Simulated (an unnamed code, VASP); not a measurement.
One calculation of H, two programs

Contents of POSCAR:

```
H
1.0
    3.8078054700     -0.0013915500      0.0016907400
   -0.0013915500      3.8043727900      0.0043874900
    0.0016907400      0.0043874900      3.8022312500
H
8
Direct
    0.0141300000      0.0032010000      0.9994010000
    0.4976800000      0.4629120000      0.5268470000
    0.9988360000      0.5174130000      0.2538420000
    0.0398980000      0.4801490000      0.7351630000
    0.2099860000      0.0224200000      0.4910300000
    0.7257810000      0.0105840000      0.5173350000
    0.5278350000      0.7431940000      0.9945870000
    0.5079870000      0.2579810000      0.9659160000
```

File INCAR.step1:

```
SYSTEM = H
PREC = Accurate ; ENCUT = 550
ISMEAR = -1 ; SIGMA = 0.1
LREAL = .FALSE. ; LASPH = .TRUE.
NELM = 200 ; ISPIN = 2
MAGMOM = -0.25 0.18 0.22 -0.19 0.28 -0.28 0 -0.03 ; NBANDS = 18
GGA = PE ; ALGO = Normal
EDIFF = 1E-5 ; LWAVE = .TRUE.
LCHARG = .FALSE. ; GGA_COMPAT = .FALSE.
```

INCAR.step2

```
SYSTEM = H
PREC = Accurate ; ENCUT = 550
EDIFF = 1E-6 ; ISMEAR = -1
SIGMA = 0.1 ; LREAL = .FALSE.
LASPH = .TRUE. ; NELM = 200
ALGO = Normal ; ISIF = 2
LWAVE = .FALSE. ; LCHARG = .FALSE.
ISPIN = 2 ; MAGMOM = -0.25 0.18 0.22 -0.19 0.28 -0.28 0 -0.03
LORBIT = 11 ; METAGGA = R2SCAN
LMIXTAU = .TRUE. ; NBANDS = 18
ISTART = 1 ; GGA_COMPAT = .FALSE.
```

File KPOINTS:

```
regular mesh
0
G
  5 5 5
  0 0 0
```

Input for the unnamed code:

```yaml
crystal:
  lattice:
    - [3.80780547, -0.00139155, 0.00169074]
    - [-0.00139155, 3.80437279, 0.00438749]
    - [0.00169074, 0.00438749, 3.80223125]
  atoms:
    - { symbol: H, position: [0.01413, 0.003201, 0.999401] }
    - { symbol: H, position: [0.49768, 0.462912, 0.526847] }
    - { symbol: H, position: [0.998836, 0.517413, 0.253842] }
    - { symbol: H, position: [0.039898, 0.480149, 0.735163] }
    - { symbol: H, position: [0.209986, 0.02242, 0.49103] }
    - { symbol: H, position: [0.725781, 0.010584, 0.517335] }
    - { symbol: H, position: [0.527835, 0.743194, 0.994587] }
    - { symbol: H, position: [0.507987, 0.257981, 0.965916] }
kpoints:
  mp_grid: { grid: [5, 5, 5], shift: [0.0, 0.0, 0.0] }
magnetization:
  spin_polarized: true
scf:
  occupations: { method: fermi_dirac }
  lower_state_search: "off"
  max_iter: 200
hamiltonian:
  pseudopotentials: { kind: paw }
  xc: r2scan
basis:
  ecutwfc: 500
  fft_grid_basis: typed
output:
  forces: true
  stress: true
  eigenvalues: true
  bader: true
  populations: true
  elf: true
  write_potential: true
  volumetric_format: npy
  dos:
    e_range: [-12, 8]
    de: 0.05
    projected: { site_lists: { H: [H] } }
checkpoint:
  read: saved_state
```

Alike in both runs: task single point; functional r2SCAN; k mesh 5 × 5 × 5; collinear spin.

|  | VASP | unnamed code |
| --- | --- | --- |
| version | VASP 6.6.1 | unnamed code |
| potentials or method | VASP PAW PBE potentials, release 64 (H) | PAW plane waves |
| plane-wave cutoff (eV) | 550 | 500 |
| occupations | fermi-dirac, width 0.1 eV | fermi-dirac |
| valence electrons in the cell | 8 | 8 |

VASP gave:

| Quantity | Value |
| --- | --- |
| pressure (GPa) | -22.3 |
| traceless stress, the component that is largest in VASP (GPa) | -1.34 |
| rms of the force components (eV/Å) | 0.264 |
| net moment per atom (μB) | 0.00 |
| size of the moment on the site where the two differ most (μB) | 0.00 |

What did the unnamed code give for the same quantities?

Pressure (GPa): -19.6; traceless stress, the component that is largest in VASP (GPa): -1.45; rms of the force components (eV/Å): 0.290; net moment per atom (μB): 0.01; size of the moment on the site where the two differ most (μB): 0.26.

VASP's potentials were made for PBE, not for r2SCAN. Site moments also hang on the region over which each program counts them. Atom by atom the forces differ by 0.067 eV/Å (rms over components).
